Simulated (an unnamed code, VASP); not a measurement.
One calculation of Si, two programs

```
Si
1.0
    -2.38708    2.38708    1.33807
     2.38708   -2.38708    1.33807
     2.38708    2.38708   -1.33807
Si
2
Direct
  0.50000 0.50000 0.00000
  0.25000 0.75000 0.50000
```

Alike in both runs: task single point; functional PBE0; k mesh 6 × 6 × 6; occupations fermi-dirac, width 0.05 eV; no spin polarisation.

|  | VASP | unnamed code |
| --- | --- | --- |
| version | VASP 6.6.1 | unnamed code |
| potentials or method | VASP PAW PBE potentials, release 64 (Si) | unnamed-code PAW |
| plane-wave cutoff (eV) | 520 | 420 |
| valence electrons in the cell | 8 | 8 |

The unnamed code gave:

* gap on the k mesh at the Fermi level (eV): none
* pressure (GPa): -1.8
* traceless stress, the component that is largest in VASP (GPa): -4.95

**Question.** What did VASP give for the same quantities?

**Answer.** gap on the k mesh at the Fermi level (eV): none; pressure (GPa): -2.2; traceless stress, the component that is largest in VASP (GPa): -4.85.

A gap of «none» marks a metal or a gap that the smearing closes.

The k mesh is coarse, so the values compare programs but aren't converged.

How long it took:

- unnamed code: 33 s of wall time on 2 threads of an Intel Xeon at 2.5 GHz (Skylake/Cascade Lake), started by `dft run input.yaml --threads 2 --pin off --max-ram 5632MiB --backend cpu --events-out ev --progress --plain --runs-dir out`.

Each run was timed once on a shared host, so it is rough. A run may also have computed things that aren't shown. The unnamed code was a development build.
